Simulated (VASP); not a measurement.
# FePt (P4/mmm) in VASP: single point with PBE

Aim: the single point of FePt with PBE.

Program: VASP 6.6.1. These are calculated values, not measurements. Logs are shortened: lines on timing, memory, paths and dates and some standing lists are left out, and cuts for length are marked.

**1. The cell of the first run**

The structure is tetragonal, space group P4/mmm (No. 123). Conventional cell: a = 2.725 Å, b = 2.725 Å, c = 3.761 Å, α = 90.00°, β = 90.00°, γ = 90.00°. Within 3.6 Å of Fe (site symmetry 4/mmm) lie 8 Pt at 2.69 Å and 4 Fe at 2.72 Å. Pt (site symmetry 4/mmm) has 8 Fe at 2.69 Å and 4 Pt at 2.72 Å within 3.6 Å.

**2. Single point, PBE, non-collinear spin, typed start, spin-orbit coupling (13.96 Å³/atom)**

File INCAR:

```
SYSTEM = FePt
PREC = Accurate
ENCUT = 600
EDIFF = 1E-6
ISMEAR = 0
SIGMA = 0.05
LREAL = .FALSE.
LASPH = .TRUE.
NELM = 200
ALGO = Normal
ISIF = 2
LWAVE = .FALSE.
LCHARG = .TRUE.
MAGMOM = 0 0 3.09 0 0 0
LORBIT = 11
LSORBIT = .TRUE.
GGA_COMPAT = .FALSE.
LORBMOM = .TRUE.
LMAXMIX = 4
GGA = PE
LVHAR = .TRUE.
NBANDS = 30
```

File KPOINTS:

```
regular mesh
0
G
  12 12 10
  0 0 0
```

File POSCAR:

```
FePt
1.0
    2.7249225391      0.0000000000      0.0000000000
    0.0000000000      2.7249225391      0.0000000000
    0.0000000000      0.0000000000      3.7613827787
Fe Pt
1 1
Direct
    0.5000000000      0.5000000000      0.5000000000
    0.0000000000      0.0000000000      0.0000000000
```

Potentials or basis: VASP PAW PBE potentials, release 64 (Fe, Pt).

On the command line:

```console
$ cat potpaw_PBE.64/Fe/POTCAR potpaw_PBE.64/Pt/POTCAR > POTCAR
$ mpirun -np 1 vasp_ncl > vasp.out
```

OUTCAR:

```text
SYSTEM = FePt
   PREC = Accurate
   ENCUT = 600
   EDIFF = 1E-6
   ISMEAR = 0
   LREAL = .FALSE.
   LASPH = .TRUE.
   NELM = 200
   ISIF = 2
   LORBIT = 11
   LSORBIT = .TRUE.
   GGA = PE

 ion  position               nearest neighbor table
   1  0.500  0.500  0.500-   2 2.69   2 2.69   2 2.69   2 2.69   2 2.69   2 2.69   2 2.69   2 2.69

   2  0.000  0.000  0.000-   1 2.69   1 2.69   1 2.69   1 2.69   1 2.69   1 2.69   1 2.69   1 2.69

  LATTYP: Found a simple tetragonal cell.
 ALAT       =     2.7249225391
 C/A-ratio  =     1.3803631937

  Lattice vectors:

 A1 = (   2.7249225391,   0.0000000000,   0.0000000000)
 A2 = (   0.0000000000,   2.7249225391,   0.0000000000)
 A3 = (   0.0000000000,   0.0000000000,   3.7613827787)

Analysis of symmetry for initial positions (statically):
=====================================================================
 Subroutine PRICEL returns:
 Original cell was already a primitive cell.

 Routine SETGRP: Setting up the symmetry group for a
 simple tetragonal supercell.

 Subroutine GETGRP returns: Found 16 space group operations
 (whereof 16 operations were pure point group operations)
 out of a pool of 16 trial point group operations.

The static configuration has the point symmetry D_4h.

Analysis of symmetry for dynamics (positions and initial velocities):
=====================================================================
 Subroutine PRICEL returns:
 Original cell was already a primitive cell.

 Routine SETGRP: Setting up the symmetry group for a
 simple tetragonal supercell.

 Subroutine GETGRP returns: Found 16 space group operations
 (whereof 16 operations were pure point group operations)
 out of a pool of 16 trial point group operations.

The dynamic configuration has the point symmetry D_4h.

Analysis of structural, dynamic, and magnetic symmetry:
=====================================================================
 Subroutine PRICEL returns:
 Original cell was already a primitive cell.

 Routine SETGRP: Setting up the symmetry group for a
 simple tetragonal supercell.

 Subroutine GETGRP returns: Found  8 space group operations
 (whereof  8 operations were pure point group operations)
 out of a pool of 16 trial point group operations.

The overall configuration has the point symmetry C_4h.

 Subroutine INISYM returns: Found  8 space group operations
 (whereof  8 operations are pure point group operations),
 and found     1 'primitive' translations

----------------------------------------------------------------------------------------

                                     Primitive cell

  volume of cell :      27.9290

  direct lattice vectors                    reciprocal lattice vectors
     2.724922539  0.000000000  0.000000000     0.366982909  0.000000000  0.000000000
     0.000000000  2.724922539  0.000000000     0.000000000  0.366982909  0.000000000
     0.000000000  0.000000000  3.761382779     0.000000000  0.000000000  0.265859674

  length of vectors
     2.724922539  2.724922539  3.761382779     0.366982909  0.366982909  0.265859674

  position of ions in fractional coordinates (direct lattice)
     0.500000000  0.500000000  0.500000000
     0.000000000  0.000000000  0.000000000

  ion indices of the primitive-cell ions
   primitive index   ion index
                 1           1
                 2           2

----------------------------------------------------------------------------------------

 KPOINTS: regular mesh

Automatic generation of k-mesh.
 Grid dimensions read from file:
 generate k-points for:   12   12   10

 Generating k-lattice:

  Cartesian coordinates                     Fractional coordinates (reciprocal lattice)
     0.030581909  0.000000000  0.000000000     0.083333333  0.000000000  0.000000000
     0.000000000  0.030581909  0.000000000     0.000000000  0.083333333  0.000000000
     0.000000000  0.000000000  0.026585967     0.000000000  0.000000000  0.100000000
[... 98 lines left out ...]

 number of electron      18.0000000 magnetization      -0.0000000      0.0000000      3.2618424

 Free energy of the ion-electron system (eV)
  ---------------------------------------------------
  ext. energy  EPLUGINS =         0.00000000
  ---------------------------------------------------
  free energy    TOTEN  =       -15.16853303 eV

  energy without entropy =      -15.16599153  energy(sigma->0) =      -15.16726228

 E-fermi :   8.5321     XC(G=0): -12.9914

 val. band max:        8.5317028524   @ k =   0.4167   0.1667   0.2000
 cond. band min:       8.5410267759   @ k =  -0.4167   0.2500  -0.2000
 fundamental gap:      0.0093239235
 Fermi energy:         8.5321462909

 k-point     1 :       0.0000    0.0000    0.0000
  band No.  band energies     occupation
      1      -0.9683      1.00000
      2      -0.8270      1.00000
      3       2.1976      1.00000
      4       2.3442      1.00000
      5       2.7047      1.00000
      6       2.7366      1.00000
[... 781 lines left out ...]
     29      20.7991      0.00000
     30      21.3011      0.00000

 [... further k-points ...]

------------------------ aborting loop because EDIFF is reached ----------------------------------------

  FORCE on cell =-STRESS in cart. coord.  units (eV):
  Direction    XX          YY          ZZ          XY          YZ          ZX
  --------------------------------------------------------------------------------------
  -------------------------------------------------------------------------------------
  Total        0.0159640      0.0159640      0.0195609      0.0000004      0.0000000     -0.0000000
  in kB        0.9157885      0.9157885      1.1221303      0.0000253      0.0000000     -0.0000000
  external PRESSURE =       0.9845691 kB  Pullay stress =       0.0000000 kB

 VOLUME and BASIS-vectors are now :
 -----------------------------------------------------------------------------
  energy-cutoff  :      600.00
  volume of cell :       27.93
      direct lattice vectors                 reciprocal lattice vectors
     2.724922539  0.000000000  0.000000000     0.366982909  0.000000000  0.000000000
     0.000000000  2.724922539  0.000000000     0.000000000  0.366982909  0.000000000
     0.000000000  0.000000000  3.761382779     0.000000000  0.000000000  0.265859674

 POSITION                                       TOTAL-FORCE (eV/Angst)
 -----------------------------------------------------------------------------------
      1.36246      1.36246      1.88069         0.000000      0.000000      0.000000
      0.00000      0.00000      0.00000         0.000000      0.000000      0.000000
 -----------------------------------------------------------------------------------
    total drift:                                0.000000     -0.000000     -0.000000

  FREE ENERGIE OF THE ION-ELECTRON SYSTEM (eV)
  ---------------------------------------------------
  free  energy   TOTEN  =       -15.1685330318 eV

  energy  without entropy=      -15.1659915309  energy(sigma->0) =      -15.16726228

 orbital moment (x)

 # of ion     p       d       tot
 ----------------------------------------
  1         0.000  -0.000  -0.000
  2         0.000   0.000   0.000
 ----------------------------------------
            0.000   0.000   0.000

 orbital moment (y)

 # of ion     p       d       tot
 ----------------------------------------
  1        -0.000  -0.000  -0.000
  2         0.000  -0.000  -0.000
 ----------------------------------------
            0.000  -0.000  -0.000

 orbital moment (z)

 # of ion     p       d       tot
 ----------------------------------------
  1        -0.000   0.067   0.066
  2         0.004   0.048   0.052
 ----------------------------------------
            0.003   0.115   0.118

 Spin-Orbit-Coupling matrix elements

 Ion:    1  E_soc:     -0.0086399
 l=   1
     0.0000000    -0.0004462    -0.0003632
    -0.0004462     0.0000000    -0.0004462
    -0.0003632    -0.0004462     0.0000000
 l=   2
     0.0000000    -0.0000652     0.0000000    -0.0000652    -0.0011802
    -0.0000652     0.0000000    -0.0006637    -0.0003028    -0.0000617
     0.0000000    -0.0006637     0.0000000    -0.0006637     0.0000000
    -0.0000652    -0.0003028    -0.0006637     0.0000000    -0.0000617
    -0.0011802    -0.0000617     0.0000000    -0.0000617     0.0000000
 l=   3
     0.0000000     0.0000000     0.0000000     0.0000000     0.0000000     0.0000000     0.0000000
     0.0000000     0.0000000     0.0000000     0.0000000     0.0000000     0.0000000     0.0000000
     0.0000000     0.0000000     0.0000000     0.0000000     0.0000000     0.0000000     0.0000000
     0.0000000     0.0000000     0.0000000     0.0000000     0.0000000     0.0000000     0.0000000
     0.0000000     0.0000000     0.0000000     0.0000000     0.0000000     0.0000000     0.0000000
     0.0000000     0.0000000     0.0000000     0.0000000     0.0000000     0.0000000     0.0000000
     0.0000000     0.0000000     0.0000000     0.0000000     0.0000000     0.0000000     0.0000000

 Ion:    2  E_soc:     -0.7282973
 l=   1
     0.0000000    -0.0361216    -0.0381062
    -0.0361216     0.0000000    -0.0361216
    -0.0381062    -0.0361216     0.0000000
 l=   2
     0.0000000    -0.0157536     0.0000000    -0.0157536    -0.0675102
    -0.0157536     0.0000000    -0.0530168    -0.0151787    -0.0167848
     0.0000000    -0.0530168     0.0000000    -0.0530168     0.0000000
    -0.0157536    -0.0151787    -0.0530168     0.0000000    -0.0167848
    -0.0675102    -0.0167848     0.0000000    -0.0167848     0.0000000
 l=   3
     0.0000000     0.0000000     0.0000000     0.0000000     0.0000000     0.0000000     0.0000000
     0.0000000     0.0000000     0.0000000     0.0000000     0.0000000     0.0000000     0.0000000
     0.0000000     0.0000000     0.0000000     0.0000000     0.0000000     0.0000000     0.0000000
     0.0000000     0.0000000     0.0000000     0.0000000     0.0000000     0.0000000     0.0000000
     0.0000000     0.0000000     0.0000000     0.0000000     0.0000000     0.0000000     0.0000000
     0.0000000     0.0000000     0.0000000     0.0000000     0.0000000     0.0000000     0.0000000
     0.0000000     0.0000000     0.0000000     0.0000000     0.0000000     0.0000000     0.0000000

 total charge

# of ion       s       p       d       tot
------------------------------------------
    1        0.404   0.443   6.117   6.965
    2        0.710   0.672   8.024   9.406
--------------------------------------------------
tot          1.115   1.115  14.141  16.371

 magnetization (x)

# of ion       s       p       d       tot
------------------------------------------
    1        0.000   0.000   0.000   0.000
    2       -0.000  -0.000  -0.000  -0.000
--------------------------------------------------
tot          0.000  -0.000   0.000   0.000

 magnetization (y)

# of ion       s       p       d       tot
------------------------------------------
    1        0.000  -0.000   0.000   0.000
    2       -0.000  -0.000  -0.000  -0.000
--------------------------------------------------
tot          0.000  -0.000   0.000  -0.000

 magnetization (z)

# of ion       s       p       d       tot
------------------------------------------
    1        0.005  -0.006   2.920   2.920
    2       -0.026  -0.065   0.409   0.319
--------------------------------------------------
tot         -0.020  -0.070   3.329   3.238
```

Run time: 31 min. Hardware: 1 thread of Intel Xeon 8259CL, shared host; peak memory 0.49 GiB.

What came out:

```yaml
Free_energy: -15.1685 eV
Pressure: 0.1 GPa
Net_moment: 3.26 μB per cell
Valence_electrons_inside_the_program's_atomic_spheres: Fe 6.96; Pt 9.41
```

Moments on the atoms (μB; x, y, z):
```
Fe  0.00 0.00 2.92
Pt  0.00 0.00 0.32
```
